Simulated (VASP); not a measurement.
Here is a VASP 6.6.1 calculation.

File INCAR:

```
SYSTEM = WS2
PREC = Accurate
ENCUT = 520
EDIFF = 1E-7
ISMEAR = 0
SIGMA = 0.02
LREAL = .False.
LASPH = .True.
NELM = 80
ALGO = Normal
ISIF = 2
LWAVE = .False.
LCHARG = .False.
GGA = PS
NBANDS = 20
```

Contents of KPOINTS:

```
regular mesh
0
Gamma
  12 12 2
  0 0 0
```

POSCAR

```
WS2
1.0
    3.1457762274      0.0000000000      0.0000000000
   -1.5728881137      2.7243221276      0.0000000000
    0.0000000000      0.0000000000     17.7163250095
W S
1 2
Direct
    0.3333333333      0.6666666667      0.0000000000
    0.6666666667      0.3333333333      0.9115669597
    0.6666666667      0.3333333333      0.0884330403
```

Potentials or basis: VASP PAW PBE potentials, release 64 (W_sv, S).

Command:

```sh
$ cat potpaw_PBE.64/W_sv/POTCAR potpaw_PBE.64/S/POTCAR > POTCAR
$ mpirun -np 1 vasp_std > vasp.out
```

(1) Predict the largest force.

(2) What does it give for the band gap on the k mesh?

Answers

(1) 0.024 eV/Å.

(2) 1.94 eV.

Caveat: the cell differs from its parent crystal (strain along c alone, the other axes held: +4.5 %, then relaxed in part); there is no dipole correction, which matters where the two faces differ; the PAW data sets were made with another functional, which shifts forces and pressure a little; spin-orbit coupling is left out, which moves the levels of the heavy elements.

Run time: the PBEsol single point behind this (3 atoms in its input) took 3.9 min of wall time on one MPI rank of AMD EPYC 7R43 (Zen 3). The host was shared with other jobs, which can slow a run.
